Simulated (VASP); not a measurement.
Write the native input for VASP 6.6.1 that does the following.

* Task: single point
* Functional: PBE
* Dispersion: D3(BJ)
* Potentials or basis: VASP PAW PBE potentials, release 64 (Mg, O)
* Cutoff: 520 eV
* k mesh: 9 × 9 × 1
* Occupations: gaussian, width 0.02 eV
* Spin: no spin polarisation
* Dipole correction: yes
* Further INCAR settings: ALGO = Normal; EDIFF = 1e-06; NBANDS = 11; NELMDL = -8

The structure of MgO lies in POSCAR:

```
MgO
1.0
    3.3410000000      0.0000000000      0.0000000000
   -1.6705000000      2.8933908740      0.0000000000
    0.0000000000      0.0000000000     28.0000000000
Mg O
1 1
Direct
    0.3333333333      0.6666666667      0.5178571429
    0.6666666667      0.3333333333      0.4821428571
```

The input as run:

INCAR

```
  PREC = Accurate
  ENCUT = 520
  EDIFF = 1E-6
  ISMEAR = 0
  SIGMA = 0.02
  LREAL = F
  LASPH = T
  NELM = 120
  ALGO = Normal
  ISIF = 2
  LWAVE = F
  LCHARG = F
  LDIPOL = T
  IDIPOL = 3
  DIPOL = 0.5 0.5 0.500
  GGA = PE
  IVDW = 12
  NBANDS = 11
  GGA_COMPAT = F
  NELMDL = -8
```

KPOINTS

```
Automatic mesh
0
Gamma
  9 9 1
```

Potentials or basis: VASP PAW PBE potentials, release 64 (Mg, O).

Launch:

```bash
$ cat potpaw_PBE.64/Mg/POTCAR potpaw_PBE.64/O/POTCAR > POTCAR
$ mpirun -np 1 vasp_std > vasp.out
```

Results of the run:

```json
{"Largest force": "4.478 eV/Å", "Band gap on the k mesh": "0.20 eV", "Dispersion energy per atom": "-0.076 eV"}
```

Caveat: semilocal functionals underestimate gaps, and a narrow one can read as zero.

Wall time 2.6 min on 1 thread of Intel(R) Xeon(R) Processor (Emerald Rapids), with other jobs on the host, peak memory 0.42 GiB.
